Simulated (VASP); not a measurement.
## Sn2O3: single point with PBE

Sn2O3:

```
Sn O
1.0
     5.25355    0.00000    0.00000
     0.00000    5.25355    0.00000
     0.00000    0.00000    5.25355
Sn O
4 6
Direct
  0.25000 0.25000 0.25000
  0.75000 0.75000 0.25000
  0.75000 0.25000 0.75000
  0.25000 0.75000 0.75000
  0.50000 0.00000 0.00000
  0.00000 0.50000 0.00000
  0.00000 0.00000 0.50000
  0.50000 0.50000 0.00000
  0.50000 0.00000 0.50000
  0.00000 0.50000 0.50000
```

```
Program             : VASP 6.6.1
Task                : single point
Functional          : PBE
Potentials or basis : VASP PAW PBE potentials, release 64 (Sn_d, O)
Cutoff              : 520 eV
k mesh              : 7 × 7 × 7
Occupations         : fermi-dirac, width 0.0612256 eV
Spin                : no spin polarisation
```

- Pressure: 0.3 GPa
- Band gap on the k mesh: zero (bands 46 and 47 overlap by 0.04 eV)

Levels at points of the mesh, in eV from the Fermi level:
```tsv
k point	band 42	band 43	band 44	band 45	band 46	band 47	band 48	band 49	band 50	band 51
(0.00, 0.00, 0.00)	-2.72	-2.25	-2.25	-2.25	-2.13	0.36	0.36	0.36	4.33	4.33
```

Run time: 110 s on 1 thread of Intel(R) Xeon(R) Platinum 8559C (Emerald Rapids) (shared host), peak memory 0.29 GiB.

Caveat: semilocal functionals underestimate gaps, and a narrow one can read as zero; spin-orbit coupling is left out, which moves the levels of the heavy elements.
